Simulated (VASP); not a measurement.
A run of VASP 6.6.1 is set up as follows.

INCAR

```
PREC     = Accurate       # precision mode
ENCUT    = 520            # plane-wave cutoff, eV
EDIFF    = 1E-6           # SCF threshold, eV
ISMEAR   = -1             # smearing method
SIGMA    = 0.1            # smearing width, eV
LREAL    = False          # projectors in reciprocal space
LASPH    = True           # aspherical terms in the spheres
NELM     = 100            # most SCF steps
ALGO     = Normal         # electronic algorithm
ISIF     = 2              # what is computed and relaxed
LWAVE    = False          # write WAVECAR
LCHARG   = True           # write CHGCAR
GGA      = PE             # functional
LELF     = True           # ELF
LVHAR    = True         
NBANDS   = 17             # bands
```

The input KPOINTS:

```
Automatic mesh
0
Gamma
  17 17 16
```

Contents of POSCAR:

```
Ni
1.0
   -2.9467681740      2.9471191272      1.2170874305
    2.9471191272     -2.9467681740      1.2170874305
    1.5342682205      1.5342682205     -1.2164446592
Ni
2
Direct
    0.0000238181      0.9999761819      0.0000000000
    0.7499761819      0.2500238181      0.5000000000
```

Potentials or basis: VASP PAW PBE potentials, release 64 (Ni).

Run with:

```sh
$ cat potpaw_PBE.64/Ni/POTCAR > POTCAR
$ mpirun -np 1 vasp_std > vasp.out
```

Q: What does it give for the band gap on the k mesh?

A: Zero (bands 10 and 11 overlap by 0.73 eV).

Q: Predict the pressure.

A: 0.0 GPa.

Forces on the atoms (eV/Å):
```
Ni   0.002 -0.002  0.000
Ni  -0.002  0.002  0.000
```

Caveat: the run has no spin polarisation. Spin polarisation is off, so any magnetic state and its effect on volume and gap are missing.

The PBE single point behind this (2 atoms in its input) took 2.8 min of wall time on one MPI rank of Intel Xeon 6975P-C (Granite Rapids). The host was shared, so the time is rough.
